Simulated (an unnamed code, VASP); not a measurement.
# NaRu in VASP and in the unnamed code

```xyz
2
Lattice="2.9961 0.0000 0.0000 0.0000 2.9961 0.0000 0.0000 0.0000 3.9270" Properties=species:S:1:pos:R:3 pbc="T T T"
Na    1.4981    1.4981    1.9635
Ru    0.0000    0.0000    0.0000
```

Alike in both runs: task relaxation of cell and atoms; functional PBE; k mesh 18 × 18 × 14; occupations gaussian, width 0.1 eV; no spin polarisation.

|  | VASP | unnamed code |
| --- | --- | --- |
| version | VASP 6.6.1 | unnamed code |
| potentials or method | VASP PAW PBE potentials, release 64 (Na_pv, Ru_pv) | scalar-relativistic, plane waves, PAW |
| plane-wave cutoff (eV) | 600 | 420 |
| valence electrons in the cell | 21 | 25 |

```tsv
	VASP	unnamed code	unnamed code less VASP
gap on the k mesh at the Fermi level, each at its own relaxed structure (eV)	none	none	-
relaxed volume (Å³/atom)	16.84	16.86	+0.018
relaxed length of the cell vector where the two differ most in proportion (Å)	5.084	5.092	+0.0085
```

A gap of «none» marks a metal or a gap that the smearing closes. VASP's potentials hold 21 valence electrons a cell and the unnamed code's 25, so a difference there can come from the potentials and not from the codes.

Time and hardware:

|  | VASP | unnamed code |
| --- | --- | --- |
| wall time | not given | 126 s |
| run on | 1 core | 1 thread |
| processor | Intel Xeon 8259CL | Intel Xeon Platinum 8488C (Sapphire Rapids) |
| launch command | `mpirun -np 1 vasp_std > vasp.out` | `dft run input.yaml --threads 1 --pin off --max-ram 2560MiB --backend cpu --events-out ev --progress --plain --runs-dir out` |

Each run was timed once on a shared host, so it is rough. The unnamed code's time covers its whole relaxation, of 12 steps. The unnamed code was a development build.
